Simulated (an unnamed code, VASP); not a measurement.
# Two plane-wave programs on Ta4N3

File INCAR:

```
PREC     = Accurate       # precision mode
ENCUT    = 520            # plane-wave cutoff, eV
EDIFF    = 1E-6           # SCF threshold, eV
ISMEAR   = 1              # smearing method
SIGMA    = 0.1            # smearing width, eV
LREAL    = F              # projectors in reciprocal space
LASPH    = T              # aspherical terms in the spheres
NELM     = 120            # most SCF steps
ALGO     = Normal         # electronic algorithm
ISIF     = 2              # what is computed and relaxed
LWAVE    = F              # write WAVECAR
LCHARG   = T              # write CHGCAR
LDIPOL   = T            
IDIPOL   = 3            
DIPOL    = 0.5 0.5 0.348
GGA      = PS             # functional
LELF     = T              # ELF
LVHAR    = T            
LVACPOTAV= T            
NBANDS   = 38             # bands
GGA_COMPAT= F            
NELMDL   = -8
```

File KPOINTS:

```
regular mesh
0
Gamma
  21 21 1
```

The input POSCAR:

```
Ta4N3
1.0
    2.9261087191      0.0000000000      0.0000000000
   -1.4630543596      2.5340844850      0.0000000000
    0.0000000000      0.0000000000     29.6040166099
Ta N
4 3
Direct
    0.0000000000      0.0000000000      0.2026752004
    0.0000000000      0.0000000000      0.2992524262
    0.0000000000      0.0000000000      0.3965068834
    0.0000000000      0.0000000000      0.4934034717
    0.3333333333      0.6666666667      0.2517533288
    0.3333333333      0.6666666667      0.3479458912
    0.3333333333      0.6666666667      0.4443841949
```

Input for the unnamed code:

```yaml
crystal:
  lattice:
    - [2.9261087191, 0.0, 0.0]
    - [-1.4630543596, 2.534084485, 0.0]
    - [0.0, 0.0, 29.6040166099]
  atoms:
    - { symbol: Ta, position: [0.0, 0.0, 0.2026752004] }
    - { symbol: "N", position: [0.3333333333, 0.6666666667, 0.2517533288] }
    - { symbol: Ta, position: [0.0, 0.0, 0.2992524262] }
    - { symbol: "N", position: [0.3333333333, 0.6666666667, 0.3479458912] }
    - { symbol: Ta, position: [0.0, 0.0, 0.3965068834] }
    - { symbol: "N", position: [0.3333333333, 0.6666666667, 0.4443841949] }
    - { symbol: Ta, position: [0.0, 0.0, 0.4934034717] }
basis:
  ecutwfc: 420
kpoints:
  mp_grid: { grid: [21, 21, 1] }
hamiltonian:
  xc: pbesol
  pseudopotentials: { kind: paw, paw: { folder: soft_1 } }
scf:
  occupations: { method: methfessel_paxton, width: 0.1 }
  n_extra_bands: 10
  max_iter: 160
output:
  forces: true
  eigenvalues: true
  write_density: true
  write_potential: true
  elf: true
  volumetric_format: npy
efield:
  axis: 3
  dipole_correction: true
```

Alike in both runs: task single point; functional PBEsol; k mesh 21 × 21 × 1; occupations methfessel-paxton of order 1, width 0.1 eV; no spin polarisation.

|  | VASP | unnamed code |
| --- | --- | --- |
| version | VASP 6.6.1 | unnamed code |
| potentials or method | VASP PAW PBE potentials, release 64 (Ta_pv, N), cutoff 520 eV | scalar-relativistic, plane waves, PAW |
| valence electrons in the cell | 59 | 67 |

The unnamed code gave:

| Quantity | Value |
| --- | --- |
| gap on the k mesh at the Fermi level (eV) | none |
| rms of the force components (eV/Å) | 0.049 |

Q: What did VASP give for the same quantities?

A: gap on the k mesh at the Fermi level (eV): none; rms of the force components (eV/Å): 0.045.

VASP's potentials were made for PBE, not for PBEsol, and the unnamed code warns of the same on its side. A gap of «none» marks a metal or a gap that the smearing closes. VASP's potentials hold 59 valence electrons a cell and the unnamed code's 67, so a difference there can come from the potentials and not from the codes. The unnamed code's warnings: xc potential rough in thin density.

Neither program's run includes spin-orbit coupling.

How long it took:

- unnamed code: 8.9 s of wall time on 4 threads of an Intel Xeon 6975P-C (Granite Rapids), started by `dft run input.yaml --threads 4 --pin off --max-ram 10240MiB --backend cpu --events-out ev --progress --plain --runs-dir out`.

Each run was timed once on a host shared with other jobs, which can slow it. A run may also have computed things that aren't shown. The unnamed code was a development build.
